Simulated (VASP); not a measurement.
Runs of VASP 6.6.1 on Cr. The structure is that of space group Pm-3m (No. 221), or close to it. The cells are those of the table. This isn't the form of Cr at room conditions, which is bcc.

```csv
task,spin,cell,k mesh,gap on the mesh (eV),pressure (GPa)
single point,off,"a = 2.318 Å, 1 atom",22 × 22 × 22,none,1.7
single point,off,"a = 2.254 Å, 1 atom",15 × 15 × 15,none,23.0
relaxation of cell and atoms,off,"relaxed from a = 2.348 Å, 1 atom",13 × 13 × 13,none,-0.1
single point,"non-collinear, zero start, SOC","a = 2.318 Å, 1 atom",13 × 13 × 13,-,(a)
single point,off,"a = 2.221 Å, 1 atom",15 × 15 × 15,none,37.0
```

Alike in all rows: level r2SCAN; potentials or basis VASP PAW PBE potentials, release 64 (Cr_pv); cutoff (eV) 550; smearing fermi-dirac 0.1 eV.

**Question.** Estimate the missing entries.

**Answer.** (a) 1.0.

Caveats: the PAW data sets were made with another functional, which shifts forces and pressure a little; the cell stands under pressure (at least some runs).

A gap of «none» marks levels without a gap at the run's occupations.

Wall times: r2SCAN single point (3 runs), 44 to 94 s each on one MPI rank of Intel Xeon 8481C; r2SCAN single point with spin-orbit coupling, 2.2 min on one MPI rank of Intel Xeon 8481C; r2SCAN cell relaxation, 2.6 min on one MPI rank of Intel Xeon (Emerald Rapids). This isn't a like-for-like benchmark. The hosts were shared with other jobs.
